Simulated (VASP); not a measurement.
Input of a VASP 6.6.1 run:

INCAR

```
ALGO = Normal
EDIFF = 1E-6
ENCUT = 600
GGA = CA
GGA_COMPAT = F
ISIF = 2
ISMEAR = 0
LASPH = T
LCHARG = F
LREAL = F
LWAVE = F
NBANDS = 16
NELM = 120
PREC = Accurate
SIGMA = 0.1
```

The input KPOINTS:

```
k-points
0
Gamma
  1 1 1
```

POSCAR

```
C
1.0
    1.2280479700     -2.1270618200      0.0000000000
    1.2280479700      2.1270618200      0.0000000000
    0.0000000000      0.0000000000      7.1732677600
C
4
Direct
    0.0833794600      0.9166205400      0.7531376000
    0.5833794600      0.4166205400      0.2468624000
    0.9166205400      0.0833794600      0.2468624000
    0.4166205400      0.5833794600      0.7531376000
```

Potentials or basis: VASP PAW LDA potentials, release 64 (C).

Command:

```sh
$ cat potpaw_LDA.64/C/POTCAR > POTCAR
$ mpirun -np 1 vasp_gam > vasp.out
```

Task: Estimate the pressure.

Result: 20.8 GPa.

Task: Estimate the largest force.

Result: 0.044 eV/Å.

Stress tensor (GPa, compression positive):
```
27.58  0.00  0.00
 0.00 27.75  0.00
 0.00  0.00  7.21
```

Caveat: the k points lie up to 2.95 Å⁻¹ apart, too coarse for converged energies, forces and pressures.

The LDA single point behind this (4 atoms in its input) took 3.1 s (wall time) on one MPI rank of Intel Xeon Platinum 8488C (Sapphire Rapids). The host was shared, so the time is rough.
